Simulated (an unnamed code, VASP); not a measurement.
One calculation of ZrCl5, two programs

```
Zr Cl
1.0
     8.08922    0.00000    0.00000
    -4.04461    7.00547    0.00000
     0.00000    0.00000    5.11963
Zr Cl
1 5
Direct
  0.33333 0.66667 0.00000
  0.16641 0.83359 0.00000
  0.16641 0.33281 0.00000
  0.66719 0.83359 0.00000
  0.00000 0.00000 0.50000
  0.33333 0.66667 0.50000
```

Alike in both runs: functional PBE; k mesh 3 × 3 × 4; occupations gaussian, width 0.1 eV; no spin polarisation.

The unnamed code relaxed the structure, and its values are those at the end. VASP's run is a single point on that final structure, the one shown.

|  | VASP | unnamed code |
| --- | --- | --- |
| version | VASP 6.6.1 | unnamed code |
| potentials or method | VASP PAW PBE potentials, release 64 (Zr_sv, Cl) | scalar-relativistic, plane waves, PAW |
| plane-wave cutoff (eV) | 520 | 420 |
| valence electrons in the cell | 47 | 47 |

The unnamed code gave:

```
gap on the k mesh at the Fermi level (eV) : none
pressure (GPa)                            : 0.0
rms of the force components (eV/Å)        : 0.004
```

What did VASP give for the same quantities?

gap on the k mesh at the Fermi level (eV): none; pressure (GPa): 0.0; rms of the force components (eV/Å): 0.001.

A gap of «none» marks a metal or a gap that the smearing closes. With one functional, cell and mesh, what is left measures potentials, basis and numerics.

Time and hardware:

- unnamed code: 50 s of wall time on 1 thread of an Intel Xeon Platinum 8581C (Emerald Rapids), started by `dft run input.yaml --threads 1 --pin off --max-ram 2560MiB --backend cpu --events-out ev --progress --plain --runs-dir out`.

Each run was timed once on a host shared with other jobs, which can slow it. The unnamed code's time covers its whole relaxation, of 13 steps. The unnamed code was a development build.
